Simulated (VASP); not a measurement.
Write the native input for VASP 6.6.1 that does the following.

```
Task                   : single point
Functional             : PBE
Potentials or basis    : VASP PAW PBE potentials, release 64 (Nd_3, S), 4f in core
Cutoff                 : 500 eV
k mesh                 : 4 × 4 × 4
Occupations            : gaussian, width 0.1 eV
Spin                   : no spin polarisation
Dipole correction      : no
Further INCAR settings : ALGO = Normal; EDIFF = 1e-06; NBANDS = 33
```

The structure of Nd4S lies in POSCAR:

```
Nd4S
1.0
   -3.3909227337      3.3909227337      3.3909227337
    3.3909227337     -3.3909227337      3.3909227337
    3.3909227337      3.3909227337     -3.3909227337
Nd S
4 1
Direct
    0.5000000000      0.5000000000      0.5000000000
    0.5000000000      0.0000000000      0.0000000000
    0.0000000000      0.0000000000      0.5000000000
    0.0000000000      0.5000000000      0.0000000000
    0.0000000000      0.0000000000      0.0000000000
```

The cell was generated, and may not be a known phase.

One way to write it, as run:

INCAR

```
SYSTEM = Nd4S
  ALGO = Normal
  EDIFF = 1E-6
  ENCUT = 500
  GGA = PE
  GGA_COMPAT = .False.
  ISIF = 2
  ISMEAR = 0
  LASPH = .True.
  LCHARG = .False.
  LMAXMIX = 6
  LREAL = .False.
  LWAVE = .False.
  NBANDS = 33
  NELM = 200
  PREC = Accurate
  SIGMA = 0.1
```

KPOINTS

```
k-points
0
Gamma
  4 4 4
  0 0 0
```

Potentials or basis: VASP PAW PBE potentials, release 64 (Nd_3, S), 4f in core.

Launch:

```console
$ cat potpaw_PBE.64/Nd_3/POTCAR potpaw_PBE.64/S/POTCAR > POTCAR
$ mpirun -np 1 vasp_std > vasp.out
```

It gave:

```yaml
Pressure: 0.4 GPa
Band_gap_on_the_k_mesh: zero (bands 25 and 26 overlap by 0.83 eV)
```

Caveat: spin-orbit coupling is left out, which moves the levels of the heavy elements; the 4f electrons are frozen in the core, so they carry no moment and show no levels; the run has no spin polarisation.

Run time: 33 s on 1 thread of Intel(R) Xeon(R) 6975P-C (Granite Rapids), with other jobs on the host, peak memory 0.32 GiB.
